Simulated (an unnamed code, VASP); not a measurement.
**Zn2CdSe3 in VASP and in the unnamed code**

```xyz
6
Lattice="-2.6989 2.6989 5.2988 2.6989 -2.6989 5.2988 2.6989 2.6989 -5.2988" Properties=species:S:1:pos:R:3 pbc="T T T"
Zn    0.0000    2.6989    0.0000
Zn    2.6989    0.0000    0.0000
Cd    0.0000    0.0000    0.0000
Se    0.0000    0.0000    8.0391
Se    0.0000    0.0000    2.5584
Se    0.0000    0.0000    5.2988
```

Alike in both runs: task relaxation of cell and atoms; functional PBE; k mesh 10 × 10 × 10; occupations gaussian, width 0.1 eV; no spin polarisation.

```csv
,VASP,unnamed code
version,VASP 6.6.1,unnamed code
potentials or method,"VASP PAW PBE potentials, release 64 (Zn, Cd, Se)","scalar-relativistic, plane waves, PAW"
plane-wave cutoff (eV),500,420
valence electrons in the cell,54,92
```

The unnamed code gave:

```
gap on the k mesh at the Fermi level, each at its own relaxed structure (eV)  : none
relaxed volume (Å³/atom)                                                      : 25.74
relaxed length of the cell vector where the two differ most in proportion (Å) : 6.480
```

Q: Estimate VASP's values.

A: gap on the k mesh at the Fermi level, each at its own relaxed structure (eV): none; relaxed volume (Å³/atom): 25.86; relaxed length of the cell vector where the two differ most in proportion (Å): 6.487.

A gap of «none» marks a metal or a gap that the smearing closes. VASP's potentials hold 54 valence electrons a cell and the unnamed code's 92, so a difference there can come from the potentials and not from the codes.

Time and hardware:

|  | VASP | unnamed code |
| --- | --- | --- |
| wall time | not given | 5.3 min |
| run on | 1 core | 1 thread |
| processor | Intel Xeon 6975P-C (Granite Rapids) | Arm Neoverse V2 |
| launch command | `mpirun -np 1 vasp_std > vasp.out` | `dft run input.yaml --threads 1 --pin off --max-ram 2560MiB --backend cpu --events-out ev --progress --plain --runs-dir out` |

Each run was timed once on a host shared with other jobs, which can slow it. The unnamed code's time covers its whole relaxation, of 5 steps. The unnamed code was a development build.
